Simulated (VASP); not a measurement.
Set up this calculation in VASP 6.6.1, as the native input.

| Property | Result |
| --- | --- |
| Task | single point |
| Functional | LDA |
| Potentials or basis | VASP PAW LDA potentials, release 64 (Al, O) |
| Cutoff | 600 eV |
| k mesh | 6 × 6 × 6 |
| Occupations | fermi-dirac, width 0.05 eV |
| Spin | no spin polarisation |
| Dipole correction | no |
| Further INCAR settings | ALGO = Normal; EDIFF = 1e-06; NBANDS = 35 |

The structure of Al2O3 lies in POSCAR:

```
Al2O3
1.0
    2.3869660000      1.3781150000      4.3378590000
   -2.3869660000      1.3781150000      4.3378590000
    0.0000000000     -2.7562300000      4.3378590000
Al O
4 6
Direct
    0.3520620000      0.3520620000      0.3520620000
    0.1479380000      0.1479380000      0.1479380000
    0.6479380000      0.6479380000      0.6479380000
    0.8520620000      0.8520620000      0.8520620000
    0.9441460000      0.2500000000      0.5558540000
    0.7500000000      0.4441460000      0.0558540000
    0.4441460000      0.0558540000      0.7500000000
    0.5558540000      0.9441460000      0.2500000000
    0.2500000000      0.5558540000      0.9441460000
    0.0558540000      0.7500000000      0.4441460000
```

The input as run:

INCAR

```
SYSTEM = Al2O3
PREC     = Accurate       ! precision mode
ENCUT    = 600            ! plane-wave cutoff, eV
EDIFF    = 1E-6           ! SCF threshold, eV
ISMEAR   = -1             ! smearing method
SIGMA    = 0.05           ! smearing width, eV
LREAL    = .FALSE.        ! projectors in reciprocal space
LASPH    = .TRUE.         ! aspherical terms in the spheres
NELM     = 120            ! most SCF steps
ALGO     = Normal         ! electronic algorithm
ISIF     = 2              ! what is computed and relaxed
LWAVE    = .FALSE.        ! write WAVECAR
LCHARG   = .FALSE.        ! write CHGCAR
NBANDS   = 35             ! bands
GGA_COMPAT= .FALSE.
```

KPOINTS

```
regular mesh
0
G
  6 6 6
  0 0 0
```

Potentials or basis: VASP PAW LDA potentials, release 64 (Al, O).

The run is started by

```bash
$ cat potpaw_LDA.64/Al/POTCAR potpaw_LDA.64/O/POTCAR > POTCAR
$ mpirun -np 1 vasp_std > vasp.out
```

Results of the run:

```json
{"Pressure": "-6.6 GPa", "Largest force": "0.045 eV/Å", "Band gap on the k mesh": "6.08 eV"}
```

Caveat: the cell stands under tension.

It took 67 s on 1 thread of Intel(R) Xeon(R) Processor (Emerald Rapids), with other jobs on the host, peak memory 0.25 GiB.
